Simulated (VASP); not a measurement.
# Ir (C2/m) in VASP: single point with PBEsol

Aim: the single point of Ir with PBEsol.

Program: VASP 6.6.1. These are calculated values, not measurements. Logs are shortened: lines on timing, memory, paths and dates and some standing lists are left out, and cuts for length are marked.

**1. The cell of the first run**

Symmetry: C2/m, No. 12, monoclinic system. Conventional cell: a = 4.702 Å, b = 2.715 Å, c = 4.702 Å, α = 90.00°, β = 109.47°, γ = 90.00°. Within 3.5 Å of Ir (site symmetry m) lie 12 Ir at 2.63 to 2.80 Å.

**2. Single point, PBEsol (atoms displaced along a vibrational mode)**

File INCAR:

```
  PREC = Accurate
  ENCUT = 520
  EDIFF = 1E-6
  ISMEAR = 0
  SIGMA = 0.15
  LREAL = False
  LASPH = True
  NELM = 100
  ALGO = Fast
  ISIF = 2
  LWAVE = False
  LCHARG = False
  GGA = PS
  NBANDS = 16
```

File KPOINTS:

```
Automatic mesh
0
Gamma
  24 24 20
```

File POSCAR:

```
Ir
1.0
    0.0000000000     -1.9197000000     -1.9197000000
   -1.9197000000      0.0000000000     -1.9197000000
    1.9197000000      1.9197000000     -3.8394000000
Ir
2
Direct
    0.5159514690      0.5159514690      0.4999946635
   -0.0159514690     -0.0159514690      0.0000053365
```

Potentials or basis: VASP PAW PBE potentials, release 64 (Ir).

On the command line:

```console
cat potpaw_PBE.64/Ir/POTCAR > POTCAR
mpirun -np 1 vasp_std > vasp.out
```

OUTCAR:

```text
PREC = Accurate
   ENCUT = 520
   EDIFF = 1E-6
   ISMEAR = 0
   LREAL = False
   LASPH = True
   NELM = 100
   ISIF = 2
   GGA = PS

 ion  position               nearest neighbor table
   1  0.516  0.516  0.500-   2 2.63   2 2.68   2 2.68   2 2.76   2 2.76   2 2.80
   2  0.984  0.984  0.000-   1 2.63   1 2.68   1 2.68   1 2.76   1 2.76   1 2.80

  LATTYP: Found a trigonal (rhomboedric) cell.
 ALAT       =     4.7022854592
 COS(alpha) =     0.8333333333

  Lattice vectors:

 A1 = (   1.9197000000,   3.8394000000,  -1.9197000000)
 A2 = (   3.8394000000,   1.9197000000,  -1.9197000000)
 A3 = (   1.9197000000,   1.9197000000,  -3.8394000000)

Analysis of symmetry for initial positions (statically):
=====================================================================
 Subroutine PRICEL returns:
 Original cell was already a primitive cell.

 Routine SETGRP: Setting up the symmetry group for a
 trigonal (rhombohedral) supercell.

 Subroutine GETGRP returns: Found  4 space group operations
 (whereof  2 operations were pure point group operations)
 out of a pool of 12 trial point group operations.

The static configuration has the point symmetry C_1h.
 The point group associated with its full space group is C_2h.

Analysis of symmetry for dynamics (positions and initial velocities):
=====================================================================
 Subroutine PRICEL returns:
 Original cell was already a primitive cell.

 Routine SETGRP: Setting up the symmetry group for a
 trigonal (rhombohedral) supercell.

 Subroutine GETGRP returns: Found  4 space group operations
 (whereof  2 operations were pure point group operations)
 out of a pool of 12 trial point group operations.

The dynamic configuration has the point symmetry C_1h.
 The point group associated with its full space group is C_2h.

 Subroutine INISYM returns: Found  4 space group operations
 (whereof  2 operations are pure point group operations),
 and found     1 'primitive' translations

----------------------------------------------------------------------------------------

                                     Primitive cell

  volume of cell :      28.2983

  direct lattice vectors                    reciprocal lattice vectors
[... 106 lines left out ...]
   LASPH  =      T    aspherical Exc in radial PAW
   ENCUT  =  520.0 eV  38.22 Ry    6.18 a.u.   5.05  5.05  8.74*2*pi/ulx,y,z
   NELM   =    100;   NELMIN=  2; NELMDL= -5     # of ELM steps
   EDIFF  = 0.1E-05   stopping-criterion for ELM
   LREAL  =      F    real-space projection
   EDIFFG = 0.1E-04   stopping-criterion for IOM
   NSW    =      0    number of steps for IOM
   IBRION =     -1    ionic relax: 0-MD 1-quasi-New 2-CG
   NFREE  =      0    steps in history (QN), initial steepest desc. (CG)
   ISIF   =      2    stress and relaxation
   ISYM   =      2    0-nonsym 1-usesym 2-fastsym
   POTIM  = 0.5000    time-step for ionic-motion
   TEBEG  =    0.0;   TEEND  =   0.0 temperature during run
   PSTRESS=    0.0 pullay stress
   NELECT =      18.0000    total number of electrons
   NUPDOWN=      -1.0000    fix difference up-down
   EMIN   =  10.00;   EMAX   =-10.00  energy-range for DOS
   EFERMI =   0.00;   METHOD = LEGACY
   ISMEAR =     0;   SIGMA  =   0.15  broadening in eV -4-tet -1-fermi 0-gaus
   EFERMI_NEDOS =   21; number of points for ismear=-14 and -15
   IALGO  =     68    algorithm
   IMIX   =      4    mixing-type and parameters
     AMIX     =   0.40;   BMIX     =  1.00
     AMIX_MAG =   1.60;   BMIX_MAG =  1.00
  volume/ion in A,a.u.               =      14.15        95.48
  Fermi-wavevector in a.u.,A,eV,Ry     =   1.407923  2.660589 26.970118  1.982248
  Thomas-Fermi vector in A             =   2.530133
   LORBIT       =      0    0 simple, 1 ext, 2 COOP (PROOUT), +10 PAW based schemes
   GGA     = PS    functional components
   LHFCALC =     F    Hartree Fock is set to
   AEXX    =    0.0000 exact exchange contribution
   IVDW    =     0    specifies the selected vdW correction
   LEPSILON=     F    determine dielectric tensor
   LRPA    =     F    only Hartree local field effects (RPA)
 non-spin polarized calculation
 RMM-DIIS sequential band-by-band and
 Gauss-broadening in eV      SIGMA  =   0.15
  energy-cutoff  :      520.00
  volume of cell :       28.30
 maximum number of plane-waves:       780
   NGX = 11   NGY = 11   NGZ = 17

 number of electron      17.9999999 magnetization

 Free energy of the ion-electron system (eV)
  ---------------------------------------------------
  ext. energy  EPLUGINS =         0.00000000
  ---------------------------------------------------
  free energy    TOTEN  =       -19.59619352 eV

  energy without entropy =      -19.57429855  energy(sigma->0) =      -19.58524604

 E-fermi :  10.2456     XC(G=0): -14.0991

 val. band max:       10.2451792294   @ k =  -0.4167   0.4583   0.2000
 cond. band min:      10.2459973289   @ k =   0.3333   0.0417   0.1500
 fundamental gap:      0.0008180996
 Fermi energy:        10.2456279962

 k-point     1 :       0.0000    0.0000    0.0000
  band No.  band energies     occupation
      1      -0.9430      2.00000
      2       2.1198      2.00000
      3       6.2538      2.00000
      4       6.2763      2.00000
      5       6.2884      2.00000
      6       6.3716      2.00000
[... 433 lines left out ...]
      3       4.4865      2.00000
      4       4.8134      2.00000
      5       6.1671      2.00000
      6       6.4676      2.00000
[... 8 lines left out ...]
     15      23.9137      0.00000
     16      26.0513      0.00000

 [... further k-points ...]

------------------------ aborting loop because EDIFF is reached ----------------------------------------

  FORCE on cell =-STRESS in cart. coord.  units (eV):
  Direction    XX          YY          ZZ          XY          YZ          ZX
  --------------------------------------------------------------------------------------
  -------------------------------------------------------------------------------------
  Total       -0.0452165     -0.0452165     -0.3041024      0.2737237      0.0025520      0.0025519
  in kB       -2.5600431     -2.5600431    -17.2175112     15.4975464      0.1444886      0.1444803
  external PRESSURE =      -7.4458658 kB  Pullay stress =       0.0000000 kB

 VOLUME and BASIS-vectors are now :
 -----------------------------------------------------------------------------
  energy-cutoff  :      520.00
  volume of cell :       28.30
      direct lattice vectors                 reciprocal lattice vectors
     0.000000000 -1.919700000 -1.919700000     0.130228682 -0.390686045 -0.130228682
    -1.919700000  0.000000000 -1.919700000    -0.390686045  0.130228682 -0.130228682
     1.919700000  1.919700000 -3.839400000     0.130228682  0.130228682 -0.130228682

 POSITION                                       TOTAL-FORCE (eV/Angst)
 -----------------------------------------------------------------------------------
     -0.03063     -0.03063     -3.90062         0.296638      0.296638      0.551281
     -1.88907     -1.88907     -3.77818        -0.296638     -0.296638     -0.551281
 -----------------------------------------------------------------------------------
    total drift:                                0.000000      0.000000     -0.000000

  FREE ENERGIE OF THE ION-ELECTRON SYSTEM (eV)
  ---------------------------------------------------
  free  energy   TOTEN  =       -19.5961935181 eV

  energy  without entropy=      -19.5742985524  energy(sigma->0) =      -19.58524604
```

OSZICAR:

```text
N       E                     dE             d eps       ncg     rms          rms(c)
DAV:   1     0.144712053227E+03    0.14471E+03   -0.82796E+03 96800   0.112E+03
DAV:   2    -0.170587467304E+02   -0.16177E+03   -0.14585E+03 96592   0.310E+02
DAV:   3    -0.208157304539E+02   -0.37570E+01   -0.37111E+01131048   0.568E+01
DAV:   4    -0.208581068654E+02   -0.42376E-01   -0.42365E-01111784   0.511E+00
DAV:   5    -0.208592859355E+02   -0.11791E-02   -0.11791E-02134896   0.885E-01    0.224E+01
RMM:   6    -0.197884571256E+02    0.10708E+01   -0.11732E+00 97472   0.118E+01    0.855E+00
RMM:   7    -0.196030240980E+02    0.18543E+00   -0.60734E-01102151   0.583E+00    0.211E+00
RMM:   8    -0.196055756693E+02   -0.25516E-02   -0.74456E-02112396   0.293E+00    0.187E+00
RMM:   9    -0.196039488344E+02    0.16268E-02   -0.17055E-02115953   0.954E-01    0.109E+00
RMM:  10    -0.195959201966E+02    0.80286E-02   -0.17994E-02101664   0.179E+00    0.694E-01
RMM:  11    -0.195962899834E+02   -0.36979E-03   -0.10866E-03110696   0.341E-01    0.505E-01
RMM:  12    -0.195963039013E+02   -0.13918E-04   -0.30006E-04120177   0.114E-01    0.431E-01
RMM:  13    -0.195963141484E+02   -0.10247E-04   -0.40501E-05119968   0.468E-02    0.447E-01
RMM:  14    -0.195962370008E+02    0.77148E-04   -0.10477E-04118457   0.109E-01    0.193E-01
RMM:  15    -0.195961999157E+02    0.37085E-04   -0.81061E-05114516   0.794E-02    0.613E-02
RMM:  16    -0.195961953727E+02    0.45430E-05   -0.21675E-05111304   0.340E-02    0.412E-02
RMM:  17    -0.195961934053E+02    0.19674E-05   -0.53305E-06107919   0.192E-02    0.169E-02
RMM:  18    -0.195961935181E+02   -0.11283E-06   -0.26807E-06 79477   0.119E-02
   1 F= -.19596194E+02 E0= -.19585246E+02  d E =-.218950E-01
```

It took 11 min on 1 thread of Intel Xeon 6975P-C (Granite Rapids), shared host; peak memory 1.1 GiB.

Results:

```yaml
Free_energy: -19.5962 eV
Pressure: -0.7 GPa
Largest_force: 0.693 eV/Å
Band_gap_on_the_k_mesh: zero (bands 9 and 10 overlap by 2.79 eV)
```

Forces in eV/Å, atoms in the order of the input:
```
Ir   0.297  0.297  0.551
Ir  -0.297 -0.297 -0.551
```

Stress tensor (GPa, compression positive):
```
-0.26  1.55  0.01
 1.55 -0.26  0.01
 0.01  0.01 -1.72
```

Levels at points of the mesh, in eV from the Fermi level:
```tsv
k point	band 7	band 8	band 9	band 10	band 11	band 12
(0.00, 0.00, 0.00)	-3.84	-1.23	-1.22	-0.82	0.77	0.85
(0.50, 0.00, 0.00)	-1.86	-1.76	1.01	1.14	3.69	4.03
(0.50, 0.50, 0.00)	0.61	0.91	0.92	1.45	1.60	1.98
(0.00, 0.00, 0.50)	-3.33	-3.25	-1.48	-1.42	-0.52	-0.49
(0.50, 0.00, 0.50)	0.78	0.79	0.92	1.40	1.53	1.75
(0.50, 0.50, 0.50)	-2.11	-1.86	0.94	1.21	3.50	4.19
```

Caveat: the cell differs from its parent crystal (atoms displaced along a vibrational mode); the PAW data sets were made with another functional, which shifts forces and pressure a little; spin-orbit coupling is left out, which moves the levels of the heavy elements.
